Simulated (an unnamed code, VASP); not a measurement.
**WSe2: VASP beside the unnamed code**

```
Se W
1.0
     3.20802    0.00000    0.00000
    -1.60401    2.77823    0.00000
     0.00000    0.00000   24.76000
Se W
2 1
Direct
  0.66667 0.33333 0.31069
  0.66667 0.33333 0.44738
  0.33333 0.66667 0.37902
```

Alike in both runs: task single point; functional PBEsol; dispersion D3(BJ); k mesh 12 × 12 × 1; occupations gaussian, width 0.04 eV; no spin polarisation.

|  | VASP | unnamed code |
| --- | --- | --- |
| version | VASP 6.6.1 | unnamed code |
| potentials or method | VASP PAW PBE potentials, release 64 (Se, W_sv), cutoff 400 eV | scalar-relativistic, plane waves, PAW |
| valence electrons in the cell | 26 | 46 |

```tsv
	VASP	unnamed code	unnamed code less VASP
gap on the k mesh at the Fermi level (eV)	1.60	1.59	-0.002
least direct gap on the mesh (eV)	1.96	1.96	+0.004
rms of the force components (eV/Å)	0.042	0.011	-0.0310
```

VASP's potentials were made for PBE, not for PBEsol, and the unnamed code warns of the same on its side. VASP's potentials hold 26 valence electrons a cell and the unnamed code's 46, so a difference there can come from the potentials and not from the codes.

Spin-orbit coupling is off throughout.

Time and hardware:

|  | VASP | unnamed code |
| --- | --- | --- |
| wall time | not given | 6.5 s |
| run on | 1 core | 2 threads |
| processor | Intel Xeon 8259CL | Arm Neoverse V2 |
| launch command | `mpirun -np 1 vasp_std > vasp.out` | `dft run input.yaml --threads 2 --pin off --max-ram 5120MiB --backend cpu --events-out ev --progress --plain --runs-dir out` |

Each time is that of a single run on a shared host, so it is rough. A time includes anything else that the run computed. The unnamed code was a development build. These times show the scale of the cost.
